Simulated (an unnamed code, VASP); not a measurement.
**One calculation of Te2Mo, two programs**

```
Te Mo
1.0
     3.55678    0.00000    0.00000
    -1.77839    3.08026    0.00000
     0.00000    0.00000   15.34364
Te Mo
4 2
Direct
  0.33333 0.66667 0.63216
  0.66667 0.33333 0.13216
  0.33333 0.66667 0.86784
  0.66667 0.33333 0.36784
  0.33333 0.66667 0.25000
  0.66667 0.33333 0.75000
```

Alike in both runs: functional PBE; k mesh 12 × 12 × 2; no spin polarisation.

The unnamed code relaxed the structure, and its values are those at the end. VASP's run is a single point on that final structure, the one shown.

```csv
,VASP,unnamed code
version,VASP 6.6.1,unnamed code
potentials or method,"VASP PAW PBE potentials, release 64 (Te, Mo_sv)","scalar-relativistic, plane waves, PAW"
plane-wave cutoff (eV),500,420
occupations,"gaussian, width 0.01 eV",fixed
valence electrons in the cell,52,92
```

```csv
,VASP,unnamed code,unnamed code less VASP
gap on the k mesh at the Fermi level (eV),1.02,1.02,-0.004
least direct gap on the mesh (eV),1.03,1.03,+0.001
pressure (GPa),0.0,0.0,-0.02
rms of the force components (eV/Å),0.006,0.000,-0.0056
```

VASP's potentials hold 52 valence electrons a cell and the unnamed code's 92, so a difference there can come from the potentials and not from the codes.

Neither program's run includes spin-orbit coupling.

Run times:

|  | unnamed code | VASP |
| --- | --- | --- |
| wall time | 115 s | not given |
| run on | 1 thread | 1 core |
| processor | Arm Neoverse V1 | virtual AMD Turin |
| launch command | `dft run input.yaml --threads 1 --pin off --max-ram 2560MiB --backend cpu --events-out ev --progress --plain --runs-dir out` | `mpirun -np 1 vasp_std > vasp.out` |

Each time is that of a single run on a shared host, so it is rough. The unnamed code's time covers its whole relaxation, of 6 steps. The unnamed code was a development build. These times show the scale of the cost.
